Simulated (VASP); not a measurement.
# TiSO in VASP: further runs, part 2 of 2

VASP 6.6.1.

## Step 3: Single point, PBEsol

Contents of INCAR:

```
SYSTEM = TiSO
PREC     = Accurate       ! precision mode
ENCUT    = 520            ! plane-wave cutoff, eV
EDIFF    = 1E-6           ! SCF threshold, eV
ISMEAR   = -1             ! smearing method
SIGMA    = 0.05           ! smearing width, eV
LREAL    = .FALSE.        ! projectors in reciprocal space
LASPH    = .TRUE.         ! aspherical terms in the spheres
NELM     = 120            ! most SCF steps
ALGO     = Normal         ! electronic algorithm
ISIF     = 2              ! what is computed and relaxed
LWAVE    = .FALSE.        ! write WAVECAR
LCHARG   = .FALSE.        ! write CHGCAR
LDIPOL   = .TRUE.       
IDIPOL   = 3            
DIPOL    = 0.5 0.5 0.305
GGA      = PS             ! functional
NBANDS   = 19             ! bands
GGA_COMPAT= .FALSE.      
NELMDL   = -8
```

Contents of KPOINTS:

```
Automatic mesh
0
G
  6 6 1
  0 0 0
```

Contents of POSCAR:

```
TiSO
1.0
    3.1667696418      0.0000000000      0.0000000000
   -1.5833848209      2.7425029577      0.0000000000
    0.0000000000      0.0000000000     29.5360470112
Ti O S
1 1 1
Direct
    0.0000000000      0.0000000000      0.3136102055
    0.3333333333      0.6666666667      0.3402049802
    0.6666666667      0.3333333333      0.2603220375
```

Potentials or basis: VASP PAW PBE potentials, release 64 (Ti_sv, O, S).

Started as:

```
> cat potpaw_PBE.64/Ti_sv/POTCAR potpaw_PBE.64/O/POTCAR potpaw_PBE.64/S/POTCAR > POTCAR
> mpirun -np 1 vasp_std > vasp.out
```

OUTCAR:

```text
SYSTEM = TiSO
   PREC = Accurate
   ENCUT = 520
   EDIFF = 1E-6
   ISMEAR = -1
   LREAL = .FALSE.
   LASPH = .TRUE.
   NELM = 120
   ISIF = 2
   GGA = PS
   NELMDL = -8

 ion  position               nearest neighbor table
   1  0.000  0.000  0.314-   2 1.99   2 1.99   2 1.99   3 2.41   3 2.41   3 2.41
   2  0.333  0.667  0.340-   1 1.99   1 1.99   1 1.99
   3  0.667  0.333  0.260-   1 2.41   1 2.41   1 2.41

  LATTYP: Found a hexagonal cell.
 ALAT       =     3.1667696418
 C/A-ratio  =     9.3268694449

  Lattice vectors:

 A1 = (   3.1667696418,   0.0000000000,   0.0000000000)
 A2 = (  -1.5833848209,   2.7425029577,   0.0000000000)
 A3 = (   0.0000000000,   0.0000000000,  29.5360470112)

Analysis of symmetry for initial positions (statically):
=====================================================================
 Subroutine PRICEL returns:
 Original cell was already a primitive cell.

 Routine SETGRP: Setting up the symmetry group for a
 hexagonal supercell.

 Subroutine GETGRP returns: Found  6 space group operations
 (whereof  6 operations were pure point group operations)
 out of a pool of 24 trial point group operations.

The static configuration has the point symmetry C_3v.

Analysis of symmetry for dynamics (positions and initial velocities):
=====================================================================
 Subroutine PRICEL returns:
 Original cell was already a primitive cell.

 Routine SETGRP: Setting up the symmetry group for a
 hexagonal supercell.

 Subroutine GETGRP returns: Found  6 space group operations
 (whereof  6 operations were pure point group operations)
 out of a pool of 24 trial point group operations.

The dynamic configuration has the point symmetry C_3v.

 Subroutine INISYM returns: Found  6 space group operations
 (whereof  6 operations are pure point group operations),
 and found     1 'primitive' translations

----------------------------------------------------------------------------------------

                                     Primitive cell

  volume of cell :     256.5169

  direct lattice vectors                    reciprocal lattice vectors
     3.166769642  0.000000000  0.000000000     0.315779205  0.182315209  0.000000000
    -1.583384821  2.742502958  0.000000000     0.000000000  0.364630418  0.000000000
     0.000000000  0.000000000 29.536047011     0.000000000  0.000000000  0.033856934

  length of vectors
     3.166769642  3.166769642 29.536047011     0.364630418  0.364630418  0.033856934

  position of ions in fractional coordinates (direct lattice)
     0.000000000  0.000000000  0.313610205
     0.333333333  0.666666667  0.340204980
     0.666666667  0.333333333  0.260322038

  ion indices of the primitive-cell ions
   primitive index   ion index
                 1           1
                 2           2
                 3           3

----------------------------------------------------------------------------------------

 KPOINTS: Automatic mesh

Automatic generation of k-mesh.
 Grid dimensions read from file:
 generate k-points for:    6    6    1

 Generating k-lattice:

  Cartesian coordinates                     Fractional coordinates (reciprocal lattice)
     0.052629868  0.030385868  0.000000000     0.166666667  0.000000000  0.000000000
     0.000000000  0.060771736  0.000000000     0.000000000  0.166666667  0.000000000
     0.000000000  0.000000000  0.033856934     0.000000000  0.000000000  1.000000000

  Length of vectors
     0.060771736  0.060771736  0.033856934

  Shift w.r.t. Gamma in fractional coordinates (k-lattice)
     0.000000000  0.000000000  0.000000000

 Subroutine IBZKPT returns following result:
 ===========================================

 Found      7 irreducible k-points:

 Following reciprocal coordinates:
            Coordinates               Weight
  0.000000  0.000000  0.000000      1.000000
  0.166667  0.000000  0.000000      6.000000
  0.333333 -0.000000  0.000000      6.000000
  0.500000  0.000000  0.000000      3.000000
  0.166667  0.166667  0.000000      6.000000
  0.333333  0.166667  0.000000     12.000000
  0.333333  0.333333  0.000000      2.000000
   k-points           NKPTS =      7   k-points in BZ     NKDIM =      7   number of bands    NBANDS=     19
   number of dos      NEDOS =    301   number of ions     NIONS =      3
   total plane-waves  NPLWV = 129024
   dimension x,y,z NGX =    24 NGY =   24 NGZ =  224
   dimension x,y,z NGXF=    48 NGYF=   48 NGZF=  448
   ions per type =               1   1   1
   NGX,Y,Z   is equivalent  to a cutoff of  12.60, 12.60, 12.61 a.u.
   NGXF,Y,Z  is equivalent  to a cutoff of  25.20, 25.20, 25.22 a.u.
 SYSTEM =  TiSO
   PREC   = accura    normal or accurate (medium, high low for compatibility)
   ISTART =      0    job   : 0-new  1-cont  2-samecut
   ICHARG =      2    charge: 1-file 2-atom 10-const
   ISPIN  =      1    spin polarized calculation?
   LNONCOLLINEAR =      F non collinear calculations
   LSORBIT =      F    spin-orbit coupling
   LASPH  =      T    aspherical Exc in radial PAW
   ENCUT  =  520.0 eV  38.22 Ry    6.18 a.u.   5.89  5.89 54.92*2*pi/ulx,y,z
   NELM   =    120;   NELMIN=  2; NELMDL= -8     # of ELM steps
   EDIFF  = 0.1E-05   stopping-criterion for ELM
   LREAL  =      F    real-space projection
   EDIFFG = 0.1E-04   stopping-criterion for IOM
   NSW    =      0    number of steps for IOM
   IBRION =     -1    ionic relax: 0-MD 1-quasi-New 2-CG
   NFREE  =      0    steps in history (QN), initial steepest desc. (CG)
   ISIF   =      2    stress and relaxation
   ISYM   =      2    0-nonsym 1-usesym 2-fastsym
   POTIM  = 0.5000    time-step for ionic-motion
   TEBEG  =    0.0;   TEEND  =   0.0 temperature during run
   PSTRESS=    0.0 pullay stress
   NELECT =      24.0000    total number of electrons
   NUPDOWN=      -1.0000    fix difference up-down
   EMIN   =  10.00;   EMAX   =-10.00  energy-range for DOS
   EFERMI =   0.00;   METHOD = LEGACY
   ISMEAR =    -1;   SIGMA  =   0.05  broadening in eV -4-tet -1-fermi 0-gaus
   EFERMI_NEDOS =   21; number of points for ismear=-14 and -15
   IALGO  =     38    algorithm
   IMIX   =      4    mixing-type and parameters
     AMIX     =   0.40;   BMIX     =  1.00
     AMIX_MAG =   1.60;   BMIX_MAG =  1.00
  volume/ion in A,a.u.               =      85.51       577.02
  Fermi-wavevector in a.u.,A,eV,Ry     =   0.743202  1.404447  7.515158  0.552349
  Thomas-Fermi vector in A             =   1.838261
   LORBIT       =      0    0 simple, 1 ext, 2 COOP (PROOUT), +10 PAW based schemes
   GGA     = PS    functional components
   LHFCALC =     F    Hartree Fock is set to
   AEXX    =    0.0000 exact exchange contribution
   IVDW    =     0    specifies the selected vdW correction
   LEPSILON=     F    determine dielectric tensor
   LRPA    =     F    only Hartree local field effects (RPA)
 non-spin polarized calculation
  energy-cutoff  :      520.00
  volume of cell :      256.52
 maximum number of plane-waves:      6940
 NGX is ok and might be reduce to    24
   NGX = 11   NGY = 11   NGZ =109

 dipolmoment           0.000000      0.000000      0.001226 electrons x Angstroem

 number of electron      24.0000005 magnetization

 dipolmoment           0.000000      0.000000     -0.046249 electrons x Angstroem

 Free energy of the ion-electron system (eV)
  ---------------------------------------------------
  ext. energy  EPLUGINS =         0.00000000
  ---------------------------------------------------
  free energy    TOTEN  =       -24.28896752 eV

  energy without entropy =      -24.28845872  energy(sigma->0) =      -24.28871312

 E-fermi :  -3.0687     XC(G=0):  -2.1766

 val. band max:       -3.3209773149   @ k =   0.0000   0.0000   0.0000
 cond. band min:      -2.7587410477   @ k =   0.0000   0.0000   0.0000
 fundamental gap:      0.5622362672
 Fermi energy:        -3.0686566165

 k-point     1 :       0.0000    0.0000    0.0000
  band No.  band energies     occupation
      1     -61.1757      2.00000
      2     -37.4981      2.00000
      3     -37.4145      2.00000
      4     -37.4145      2.00000
      5     -22.5343      2.00000
      6     -16.6823      2.00000
[... 131 lines left out ...]
      6     -15.0181      2.00000
[... 11 lines left out ...]
     18       5.1268      0.00000
     19       5.7172      0.00000

------------------------ aborting loop because EDIFF is reached ----------------------------------------

 vacuum level on the upper side and lower side of the slab       (xc-potential included)        -0.481         0.466

  FORCE on cell =-STRESS in cart. coord.  units (eV):
  Direction    XX          YY          ZZ          XY          YZ          ZX
  --------------------------------------------------------------------------------------
  -------------------------------------------------------------------------------------
  Total       -0.8686029     -0.8686029     -0.1971240      0.0000000     -0.0000000      0.0000000
  in kB       -5.4252019     -5.4252019     -1.2312156      0.0000000     -0.0000000      0.0000000
  external PRESSURE =      -4.0272064 kB  Pullay stress =       0.0000000 kB

 VOLUME and BASIS-vectors are now :
 -----------------------------------------------------------------------------
  energy-cutoff  :      520.00
  volume of cell :      256.52
      direct lattice vectors                 reciprocal lattice vectors
     3.166769642  0.000000000  0.000000000     0.315779205  0.182315209  0.000000000
    -1.583384821  2.742502958  0.000000000     0.000000000  0.364630418  0.000000000
     0.000000000  0.000000000 29.536047011     0.000000000  0.000000000  0.033856934

 POSITION                                       TOTAL-FORCE (eV/Angst)
 -----------------------------------------------------------------------------------
      0.00000      0.00000      9.26281        -0.000000      0.000000      0.109933
     -0.00000      1.82834     10.04831        -0.000000     -0.000000     -0.141469
      1.58338      0.91417      7.68888         0.000000      0.000000      0.031536
 -----------------------------------------------------------------------------------
    total drift:                                0.000000      0.000000      0.000421

  FREE ENERGIE OF THE ION-ELECTRON SYSTEM (eV)
  ---------------------------------------------------
  free  energy   TOTEN  =       -24.2889675175 eV

  energy  without entropy=      -24.2884587229  energy(sigma->0) =      -24.28871312

 vacuum level on the upper side and lower side of the slab         1.467         2.430
```

Wall time 2.2 min (1 thread of Intel Xeon 8481C, shared host); peak memory 0.36 GiB.

What came out:

- Free energy: -24.2890 eV
- Largest force: 0.141 eV/Å
- Band gap on the k mesh: 0.56 eV

Forces in eV/Å, atoms in the order of the input:
```
Ti   0.000  0.000  0.110
O    0.000  0.000 -0.141
S    0.000  0.000  0.032
```

Caveat: the PAW data sets were made with another functional, which shifts forces and pressure a little.

## Step 4: Single point, PBEsol

Contents of INCAR:

```
SYSTEM = TiSO
  ALGO = Normal
  DIPOL = 0.5 0.5 0.305
  EDIFF = 1E-6
  ENCUT = 520
  GGA = PS
  GGA_COMPAT = .FALSE.
  IDIPOL = 3
  ISIF = 2
  ISMEAR = 0
  LASPH = .TRUE.
  LCHARG = .FALSE.
  LDIPOL = .TRUE.
  LREAL = .FALSE.
  LWAVE = .FALSE.
  NBANDS = 19
  NELM = 120
  NELMDL = -8
  PREC = Accurate
  SIGMA = 0.01
```

Contents of KPOINTS:

```
Automatic mesh
0
Gamma
  6 6 1
  0 0 0.5
```

POSCAR is that of step 3.

Started as:

```
> cat potpaw_PBE.64/Ti_sv/POTCAR potpaw_PBE.64/O/POTCAR potpaw_PBE.64/S/POTCAR > POTCAR
> mpirun -np 1 vasp_std > vasp.out
```

Run time: 85 s. Hardware: 1 thread of Intel Xeon 8481C, shared host; peak memory 0.36 GiB.

Results (log left out):

| Item | Value |
| --- | --- |
| Free energy | -24.2889 eV |
| Largest force | 0.142 eV/Å |
| Band gap on the k mesh | 0.56 eV |

Forces in eV/Å, atoms in the order of the input:
```
Ti   0.000  0.000  0.109
O    0.000  0.000 -0.142
S    0.000  0.000  0.033
```

Levels at points of the mesh, in eV from the valence-band top:
| k point | band 10 | band 11 | band 12 | band 13 | band 14 | band 15 |
| --- | --- | --- | --- | --- | --- | --- |
| (0.00, 0.00, 0.50) | -2.59 | 0.00 | 0.00 | 0.56 | 0.56 | 1.45 |
| (0.50, 0.00, 0.50) | -3.95 | -2.52 | -1.61 | 0.71 | 1.45 | 1.54 |

Caveat: the PAW data sets were made with another functional, which shifts forces and pressure a little.

## Step 5: Single point, PBEsol+D3(BJ)

Contents of INCAR:

```
SYSTEM = TiSO
PREC = Accurate ; ENCUT = 520
EDIFF = 1E-6 ; ISMEAR = 0
SIGMA = 0.01 ; LREAL = .False.
LASPH = .True. ; NELM = 120
ALGO = Normal ; ISIF = 2
LWAVE = .False. ; LCHARG = .False.
LDIPOL = .True. ; IDIPOL = 3
DIPOL = 0.5 0.5 0.305 ; GGA = PS
IVDW = 12 ; NBANDS = 19
GGA_COMPAT = .False. ; NELMDL = -8
```

Contents of KPOINTS:

```
Automatic mesh
0
Gamma
  6 6 1
  0 0 0
```

POSCAR is that of step 4.

Started as:

```
> cat potpaw_PBE.64/Ti_sv/POTCAR potpaw_PBE.64/O/POTCAR potpaw_PBE.64/S/POTCAR > POTCAR
> mpirun -np 1 vasp_std > vasp.out
```

Wall time 77 s (1 thread of Intel Xeon (Emerald Rapids), shared host); peak memory 0.36 GiB.

Results (log left out):

```
Free energy                : -24.7496 eV
Largest force              : 0.153 eV/Å
Band gap on the k mesh     : 0.56 eV
Dispersion energy per atom : -0.154 eV
```

Forces in eV/Å, atoms in the order of the input:
```
Ti   0.000  0.000  0.093
O    0.000  0.000 -0.153
S    0.000  0.000  0.061
```

Levels at points of the mesh, in eV from the valence-band top:
```csv
k point,band 10,band 11,band 12,band 13,band 14,band 15
"(0.00, 0.00, 0.00)",-2.59,0.00,0.00,0.56,0.56,1.45
"(0.50, 0.00, 0.00)",-3.95,-2.52,-1.61,0.71,1.45,1.54
```

Caveat: the PAW data sets were made with another functional, which shifts forces and pressure a little.

## Step 6: The runs side by side

| level | k mesh | smearing | grid for exact exchange (PRECFOCK) | share of exact exchange | screening parameter | gap on the mesh (eV) | largest force (eV/Å) |
| --- | --- | --- | --- | --- | --- | --- | --- |
| HSE06 | 6 × 6 × 1 | gaussian 0.01 eV | Normal | 0.25 | 0.2079 1/Å | 1.43 | 0.32 |
| PBEsol | 6 × 6 × 1 | fermi-dirac 0.05 eV | - | - | - | 0.56 | 0.14 |
| PBEsol | 6 × 6 × 1, shifted | gaussian 0.01 eV | - | - | - | 0.56 | 0.14 |
| PBEsol+D3(BJ) | 6 × 6 × 1 | gaussian 0.01 eV | - | - | - | 0.56 | 0.15 |

Alike in all rows: task single point; potentials or basis VASP PAW PBE potentials, release 64 (Ti_sv, O, S); no spin polarisation; cell as given; cutoff (eV) 520.

On the cell as given the gap runs from 0.56 eV (PBEsol) to 1.43 eV (HSE06).

Caveats: the PAW data sets were made with another functional, which shifts forces and pressure a little.

Total energies depend on the potentials used, so only differences within one code and one set of settings carry meaning.
